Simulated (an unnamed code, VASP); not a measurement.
# One calculation of PtS2, two programs

```
Pt S
1.0
     3.57338    0.00000    0.00000
    -1.78669    3.06400    0.00000
     0.00000    0.00000   29.68496
Pt S
1 2
Direct
  0.00000 0.00000 0.30318
  0.33434 0.66867 0.34462
  0.66566 0.33133 0.26174
```

Change from the starting cell: uniaxial_x strain +1.0%.

Alike in both runs: task single point; functional HSE06; k mesh 6 × 6 × 1; no spin polarisation.

|  | VASP | unnamed code |
| --- | --- | --- |
| version | VASP 6.6.1 | unnamed code |
| potentials or method | VASP PAW PBE potentials, release 64 (Pt, S) | plane waves, PAW |
| plane-wave cutoff (eV) | 400 | 420 |
| occupations | gaussian, width 0.01 eV | fixed |
| valence electrons in the cell | 22 | 30 |

|  | VASP | unnamed code | unnamed code less VASP |
| --- | --- | --- | --- |
| gap on the k mesh at the Fermi level (eV) | 2.89 | 2.90 | +0.013 |
| rms of the force components (eV/Å) | 0.156 | 0.140 | -0.0165 |

Atom by atom the forces differ by 0.017 eV/Å (rms over components). VASP's potentials hold 22 valence electrons a cell and the unnamed code's 30, so a difference there can come from the potentials and not from the codes. The unnamed code's warnings: stress exchange threshold loose, stress scf threshold loose.

Spin-orbit coupling is off throughout.

Run times:

|  | VASP | unnamed code |
| --- | --- | --- |
| wall time | not given | 28 s |
| run on | 1 core | 2 threads |
| processor | Intel Xeon 8259CL | AMD EPYC 7R13 (Zen 3) |
| GPUs | none | 1 NVIDIA H100 GPU |
| launch command | `mpirun -np 1 vasp_std > vasp.out` | not recorded |

Each run was timed once on a host shared with other jobs, which can slow it. A run may also have computed things that aren't shown. The unnamed code was a development build.
